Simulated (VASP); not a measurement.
# RbTlH3 (Pm-3m) in VASP: single point with PBE

Aim: the single point of RbTlH3 with PBE.

Everything below comes from runs of VASP 6.6.1. Logs are shortened: lines on timing, memory, paths and dates and some standing lists are left out, and cuts for length are marked.

## 1. The cell of the first run

It takes space group Pm-3m (No. 221, cubic). Conventional cell: a = 4.297 Å, b = 4.297 Å, c = 4.297 Å, α = 90.00°, β = 90.00°, γ = 90.00°. Rb (site symmetry m-3m) has 12 H at 3.04 Å and 8 Tl at 3.72 Å within 4.0 Å. Tl (site symmetry m-3m) has 6 H at 2.15 Å within 2.8 Å. Within 2.8 Å of H (site symmetry 4/mmm) lie 2 Tl at 2.15 Å.

## 2. Single point, PBE

POSCAR reads:

```
RbTlH3
1.0
    4.2974100000      0.0000000000      0.0000000000
    0.0000000000      4.2974100000      0.0000000000
    0.0000000000      0.0000000000      4.2974100000
Rb Tl H
1 1 3
Direct
    0.0000000000      0.0000000000      0.0000000000
    0.5000000000      0.5000000000      0.5000000000
    0.0000000000      0.5000000000      0.5000000000
    0.5000000000      0.0000000000      0.5000000000
    0.5000000000      0.5000000000      0.0000000000
```

INCAR.step1 reads:

```
SYSTEM = RbTlH3
PREC = Accurate
ENCUT = 400
EDIFF = 1E-6
ISMEAR = -1
SIGMA = 0.1
LREAL = .FALSE.
LASPH = .TRUE.
NELM = 120
ALGO = Normal
ISIF = 2
LWAVE = .FALSE.
LCHARG = .TRUE.
GGA = PE
NBANDS = 20
GGA_COMPAT = .FALSE.
NEDOS = 2001
LORBIT = 11
```

KPOINTS.step1 reads:

```
Automatic mesh
0
G
  8 8 8
  0 0 0
```

INCAR.step2 reads:

```
SYSTEM = RbTlH3
PREC = Accurate
ENCUT = 400
EDIFF = 1E-6
ISMEAR = -5
SIGMA = 0.1
LREAL = .FALSE.
LASPH = .TRUE.
NELM = 120
ALGO = Normal
ISIF = 2
LWAVE = .FALSE.
LCHARG = .FALSE.
GGA = PE
LORBIT = 10
NBANDS = 20
NEDOS = 2001
ICHARG = 11
GGA_COMPAT = .FALSE.
```

KPOINTS.step2 reads:

```
Automatic mesh
0
G
  12 12 12
  0 0 0
```

Potentials or basis: VASP PAW PBE potentials, release 64 (Rb_sv, Tl_d, H).

The run is started by

```sh
$ cat potpaw_PBE.64/Rb_sv/POTCAR potpaw_PBE.64/Tl_d/POTCAR potpaw_PBE.64/H/POTCAR > POTCAR
$ cp INCAR.step1 INCAR
$ cp KPOINTS.step1 KPOINTS
$ mpirun -np 1 vasp_std > vasp.out
$ cp INCAR.step2 INCAR
$ cp KPOINTS.step2 KPOINTS
$ mpirun -np 1 vasp_std > vasp.out
```

OUTCAR:

```text
SYSTEM = RbTlH3
   PREC = Accurate
   ENCUT = 400
   EDIFF = 1E-6
   ISMEAR = -5
   LREAL = .FALSE.
   LASPH = .TRUE.
   NELM = 120
   ISIF = 2
   GGA = PE
   LORBIT = 10
   ICHARG = 11

 ion  position               nearest neighbor table
   1  0.000  0.000  0.000-   3 3.04   4 3.04   5 3.04   3 3.04   4 3.04   3 3.04   5 3.04   3 3.04
                             4 3.04   5 3.04   4 3.04   5 3.04   2 3.72   2 3.72   2 3.72   2 3.72
   2  0.500  0.500  0.500-   3 2.15   4 2.15   5 2.15   5 2.15   4 2.15   3 2.15   1 3.72   1 3.72
                             1 3.72   1 3.72   1 3.72   1 3.72   1 3.72   1 3.72
   3  0.000  0.500  0.500-   2 2.15   2 2.15   1 3.04   1 3.04   1 3.04   1 3.04
   4  0.500  0.000  0.500-   2 2.15   2 2.15   1 3.04   1 3.04   1 3.04   1 3.04
   5  0.500  0.500  0.000-   2 2.15   2 2.15   1 3.04   1 3.04   1 3.04   1 3.04

  LATTYP: Found a simple cubic cell.
 ALAT       =     4.2974100000

  Lattice vectors:

 A1 = (   4.2974100000,   0.0000000000,   0.0000000000)
 A2 = (   0.0000000000,   4.2974100000,   0.0000000000)
 A3 = (   0.0000000000,   0.0000000000,   4.2974100000)

Analysis of symmetry for initial positions (statically):
=====================================================================
 Subroutine PRICEL returns:
 Original cell was already a primitive cell.

 Routine SETGRP: Setting up the symmetry group for a
 simple cubic supercell.

 Subroutine GETGRP returns: Found 48 space group operations
 (whereof 48 operations were pure point group operations)
 out of a pool of 48 trial point group operations.

The static configuration has the point symmetry O_h .

Analysis of symmetry for dynamics (positions and initial velocities):
=====================================================================
 Subroutine PRICEL returns:
 Original cell was already a primitive cell.

 Routine SETGRP: Setting up the symmetry group for a
 simple cubic supercell.

 Subroutine GETGRP returns: Found 48 space group operations
 (whereof 48 operations were pure point group operations)
 out of a pool of 48 trial point group operations.

The dynamic configuration has the point symmetry O_h .

 Subroutine INISYM returns: Found 48 space group operations
 (whereof 48 operations are pure point group operations),
 and found     1 'primitive' translations

----------------------------------------------------------------------------------------

                                     Primitive cell

  volume of cell :      79.3634

  direct lattice vectors                    reciprocal lattice vectors
     4.297410000  0.000000000  0.000000000     0.232698300  0.000000000  0.000000000
     0.000000000  4.297410000  0.000000000     0.000000000  0.232698300  0.000000000
     0.000000000  0.000000000  4.297410000     0.000000000  0.000000000  0.232698300

  length of vectors
     4.297410000  4.297410000  4.297410000     0.232698300  0.232698300  0.232698300

  position of ions in fractional coordinates (direct lattice)
     0.000000000  0.000000000  0.000000000
     0.500000000  0.500000000  0.500000000
     0.000000000  0.500000000  0.500000000
     0.500000000  0.000000000  0.500000000
     0.500000000  0.500000000  0.000000000

  ion indices of the primitive-cell ions
   primitive index   ion index
                 1           1
                 2           2
                 3           3
                 4           4
                 5           5

----------------------------------------------------------------------------------------

 KPOINTS: Automatic mesh

Automatic generation of k-mesh.
 Grid dimensions read from file:
 generate k-points for:   12   12   12

 Generating k-lattice:

  Cartesian coordinates                     Fractional coordinates (reciprocal lattice)
     0.019391525  0.000000000  0.000000000     0.083333333  0.000000000  0.000000000
     0.000000000  0.019391525  0.000000000     0.000000000  0.083333333  0.000000000
     0.000000000  0.000000000  0.019391525     0.000000000  0.000000000  0.083333333

  Length of vectors
     0.019391525  0.019391525  0.019391525

  Shift w.r.t. Gamma in fractional coordinates (k-lattice)
     0.000000000  0.000000000  0.000000000

 TETIRR: Found    854 inequivalent tetrahedra from    10368

 Subroutine IBZKPT returns following result:
 ===========================================

 Found     84 irreducible k-points:

 Following reciprocal coordinates:
            Coordinates               Weight
  0.000000  0.000000  0.000000      1.000000
  0.083333  0.000000  0.000000      6.000000
  0.166667  0.000000  0.000000      6.000000
  0.250000  0.000000  0.000000      6.000000
  0.333333  0.000000  0.000000      6.000000
  0.416667  0.000000  0.000000      6.000000
[... 16 lines left out ...]
  0.333333  0.333333  0.000000     12.000000
  0.416667  0.333333  0.000000     24.000000
 [... further k-points ...]
   k-points           NKPTS =     84   k-points in BZ     NKDIM =     84   number of bands    NBANDS=     20
   number of dos      NEDOS =   2001   number of ions     NIONS =      5
   total plane-waves  NPLWV =  21952
   dimension x,y,z NGX =    28 NGY =   28 NGZ =   28
   dimension x,y,z NGXF=    56 NGYF=   56 NGZF=   56
   ions per type =               1   1   3
   NGX,Y,Z   is equivalent  to a cutoff of  10.83, 10.83, 10.83 a.u.
   NGXF,Y,Z  is equivalent  to a cutoff of  21.66, 21.66, 21.66 a.u.
 SYSTEM =  RbTlH3
   PREC   = accura    normal or accurate (medium, high low for compatibility)
   ISTART =      0    job   : 0-new  1-cont  2-samecut
   ICHARG =     11    charge: 1-file 2-atom 10-const
   ISPIN  =      1    spin polarized calculation?
   LNONCOLLINEAR =      F non collinear calculations
   LSORBIT =      F    spin-orbit coupling
   LASPH  =      T    aspherical Exc in radial PAW
   ENCUT  =  400.0 eV  29.40 Ry    5.42 a.u.   7.01  7.01  7.01*2*pi/ulx,y,z
   NELM   =    120;   NELMIN=  2; NELMDL=  0     # of ELM steps
   EDIFF  = 0.1E-05   stopping-criterion for ELM
   LREAL  =      F    real-space projection
   EDIFFG = 0.1E-04   stopping-criterion for IOM
   NSW    =      0    number of steps for IOM
   IBRION =     -1    ionic relax: 0-MD 1-quasi-New 2-CG
   NFREE  =      0    steps in history (QN), initial steepest desc. (CG)
   ISIF   =      2    stress and relaxation
   ISYM   =      2    0-nonsym 1-usesym 2-fastsym
   POTIM  = 0.5000    time-step for ionic-motion
   TEBEG  =    0.0;   TEEND  =   0.0 temperature during run
   PSTRESS=    0.0 pullay stress
   NELECT =      25.0000    total number of electrons
   NUPDOWN=      -1.0000    fix difference up-down
   EMIN   =  10.00;   EMAX   =-10.00  energy-range for DOS
   EFERMI =   0.00;   METHOD = LEGACY
   ISMEAR =    -5;   SIGMA  =   0.10  broadening in eV -4-tet -1-fermi 0-gaus
   EFERMI_NEDOS =   21; number of points for ismear=-14 and -15
   IALGO  =     38    algorithm
   IMIX   =      4    mixing-type and parameters
     AMIX     =   0.40;   BMIX     =  1.00
     AMIX_MAG =   1.60;   BMIX_MAG =  1.00
  volume/ion in A,a.u.               =      15.87       107.11
  Fermi-wavevector in a.u.,A,eV,Ry     =   1.113905  2.104975 16.881887  1.240784
  Thomas-Fermi vector in A             =   2.250494
   LORBIT       =     10    0 simple, 1 ext, 2 COOP (PROOUT), +10 PAW based schemes
   GGA     = PE    functional components
   LHFCALC =     F    Hartree Fock is set to
   AEXX    =    0.0000 exact exchange contribution
   IVDW    =     0    specifies the selected vdW correction
   LEPSILON=     F    determine dielectric tensor
   LRPA    =     F    only Hartree local field effects (RPA)
 non-spin polarized calculation
 Fermi weights with tetrahedron method with Bloechl corrections
  energy-cutoff  :      400.00
  volume of cell :       79.36
 maximum number of plane-waves:      1472

 number of electron      24.9999990 magnetization

 Free energy of the ion-electron system (eV)
  ---------------------------------------------------
  ext. energy  EPLUGINS =         0.00000000
  ---------------------------------------------------
  free energy    TOTEN  =       -12.54627980 eV

  energy without entropy =      -12.54627980  energy(sigma->0) =      -12.54627980

 E-fermi :   3.5496     XC(G=0):  -8.8694

 val. band max:        3.2380200166   @ k =   0.5000   0.1667   0.1667
 cond. band min:       3.5449997091   @ k =   0.2500   0.2500   0.0833
 fundamental gap:      0.3069796925
 Fermi energy:         3.5496223684

 k-point     1 :       0.0000    0.0000    0.0000
  band No.  band energies     occupation
      1     -24.4202      2.00000
      2      -8.6006      2.00000
      3      -8.6006      2.00000
      4      -8.4742      2.00000
      5      -8.4742      2.00000
      6      -8.4742      2.00000
[... 12 lines left out ...]
     19      10.4107      0.00000
     20      10.4107      0.00000

 k-point     2 :       0.0833    0.0000    0.0000
  band No.  band energies     occupation
      1     -24.4193      2.00000
      2      -8.6171      2.00000
      3      -8.5998      2.00000
      4      -8.4855      2.00000
      5      -8.4855      2.00000
      6      -8.4784      2.00000
[... 12 lines left out ...]
     19      10.3606      0.00000
     20      10.3652      0.00000

 k-point     3 :       0.1667    0.0000    0.0000
  band No.  band energies     occupation
      1     -24.4168      2.00000
      2      -8.6957      2.00000
      3      -8.5981      2.00000
      4      -8.5129      2.00000
      5      -8.5129      2.00000
      6      -8.4497      2.00000
[... 12 lines left out ...]
     19      10.3000      0.00000
     20      10.3016      0.00000

 k-point     4 :       0.2500    0.0000    0.0000
  band No.  band energies     occupation
      1     -24.4133      2.00000
      2      -8.8140      2.00000
      3      -8.5957      2.00000
      4      -8.5445      2.00000
      5      -8.5445      2.00000
      6      -8.3860      2.00000
[... 12 lines left out ...]
     19      10.3560      0.00000
     20      10.3587      0.00000

 k-point     5 :       0.3333    0.0000    0.0000
  band No.  band energies     occupation
      1     -24.4099      2.00000
      2      -8.9261      2.00000
      3      -8.5934      2.00000
      4      -8.5719      2.00000
      5      -8.5719      2.00000
      6      -8.3168      2.00000
[... 12 lines left out ...]
     19      10.5061      0.00000
     20      10.5819      0.00000
[... 353 lines left out ...]
      6      -8.2538      2.00000
[... 12 lines left out ...]
     19      10.2659      0.00000
     20      10.5090      0.00000

 k-point    22 :       0.5000    0.2500    0.0000
  band No.  band energies     occupation
      1     -24.4002      2.00000
      2      -8.9017      2.00000
      3      -8.6650      2.00000
      4      -8.5243      2.00000
      5      -8.5156      2.00000
      6      -8.2385      2.00000
[... 12 lines left out ...]
     19      10.0566      0.00000
     20      11.0886      0.00000

 k-point    23 :       0.3333    0.3333    0.0000
  band No.  band energies     occupation
      1     -24.4003      2.00000
      2      -8.8109      2.00000
      3      -8.7166      2.00000
      4      -8.5037      2.00000
      5      -8.4914      2.00000
      6      -8.2639      2.00000
[... 12 lines left out ...]
     19      10.0970      0.00000
     20      10.2437      0.00000

 k-point    24 :       0.4167    0.3333    0.0000
  band No.  band energies     occupation
      1     -24.3979      2.00000
      2      -8.8207      2.00000
      3      -8.7131      2.00000
      4      -8.4922      2.00000
      5      -8.4849      2.00000
      6      -8.2342      2.00000
[... 12 lines left out ...]
     19       9.5507      0.00000
     20      10.8955      0.00000

 [... further k-points ...]

------------------------ aborting loop because EDIFF is reached ----------------------------------------

  FORCE on cell =-STRESS in cart. coord.  units (eV):
  Direction    XX          YY          ZZ          XY          YZ          ZX
  --------------------------------------------------------------------------------------
  -------------------------------------------------------------------------------------
  Total        1.0884241      1.0884241      1.0884241     -0.0000000      0.0000000     -0.0000000
  in kB       21.9729502     21.9729502     21.9729502     -0.0000000      0.0000000     -0.0000000
  external PRESSURE =      21.9729502 kB  Pullay stress =       0.0000000 kB

 VOLUME and BASIS-vectors are now :
 -----------------------------------------------------------------------------
  energy-cutoff  :      400.00
  volume of cell :       79.36
      direct lattice vectors                 reciprocal lattice vectors
     4.297410000  0.000000000  0.000000000     0.232698300  0.000000000  0.000000000
     0.000000000  4.297410000  0.000000000     0.000000000  0.232698300  0.000000000
     0.000000000  0.000000000  4.297410000     0.000000000  0.000000000  0.232698300

 POSITION                                       TOTAL-FORCE (eV/Angst)
 -----------------------------------------------------------------------------------
      0.00000      0.00000      0.00000         0.000000      0.000000      0.000000
      2.14871      2.14871      2.14871         0.000000      0.000000      0.000000
      0.00000      2.14871      2.14871         0.000000      0.000000      0.000000
      2.14871      0.00000      2.14871         0.000000      0.000000      0.000000
      2.14871      2.14871      0.00000         0.000000      0.000000      0.000000
 -----------------------------------------------------------------------------------
    total drift:                                0.000000      0.000000      0.000000

  FREE ENERGIE OF THE ION-ELECTRON SYSTEM (eV)
  ---------------------------------------------------
  free  energy   TOTEN  =       -12.5462797971 eV

  energy  without entropy=      -12.5462797971  energy(sigma->0) =      -12.54627980

 total charge

# of ion       s       p       d       tot
------------------------------------------
    1        1.942   5.351   0.033   7.325
    2        1.062   0.572   9.662  11.296
    3        0.487   0.007   0.000   0.494
    4        0.487   0.007   0.000   0.494
    5        0.487   0.007   0.000   0.494
--------------------------------------------------
tot          4.465   5.944   9.695  20.103
```

It took 1.8 min on 1 thread of Intel Xeon 8481C, shared host; peak memory 0.22 GiB.

What came out:

* Valence electrons inside the program's atomic spheres: Rb 7.33; Tl 11.30; H 0.49

Caveat: spin-orbit coupling is left out, which moves the levels of the heavy elements; an odd number of electrons without spin polarisation forces a metal; a magnetic or distorted state may lie lower.
